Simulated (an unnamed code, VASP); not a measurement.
# BP4: VASP beside the unnamed code

```
B P
1.0
     3.65897    0.00000    0.00000
    -1.82948    3.16876    0.00000
     0.00000    0.00000    8.94674
B P
1 4
Direct
  0.66667 0.33333 0.50000
  0.33333 0.66667 0.12663
  0.33333 0.66667 0.87337
  0.00000 0.00000 0.50000
  0.66667 0.33333 0.00000
```

Alike in both runs: task relaxation of cell and atoms; functional PBE; k mesh 6 × 6 × 2; occupations gaussian, width 0.1 eV; no spin polarisation.

```csv
,VASP,unnamed code
version,VASP 6.6.1,unnamed code
potentials or method,"VASP PAW PBE potentials, release 64 (B_h, P)","scalar-relativistic, plane waves, PAW"
plane-wave cutoff (eV),1230,420
valence electrons in the cell,23,23
```

```tsv
	VASP	unnamed code	unnamed code less VASP
gap on the k mesh at the Fermi level, each at its own relaxed structure (eV)	none	none	-
relaxed volume (Å³/atom)	18.19	18.07	-0.116
relaxed length of the cell vector where the two differ most in proportion (Å)	10.284	10.220	-0.0649
```

A gap of «none» marks a metal or a gap that the smearing closes.

Cost of the runs:

|  | VASP | unnamed code |
| --- | --- | --- |
| wall time | not given | 30 s |
| run on | 1 core | 1 thread |
| processor | Intel Xeon Platinum 8259CL (Skylake/Cascade Lake) | Arm Neoverse V2 |
| launch command | `mpirun -np 1 vasp_std > vasp.out` | `dft run input.yaml --threads 1 --pin off --max-ram 2560MiB --backend cpu --events-out ev --progress --plain --runs-dir out` |

Each run was timed once on a shared host, so it is rough. The unnamed code's time covers its whole relaxation, of 12 steps. The unnamed code was a development build.
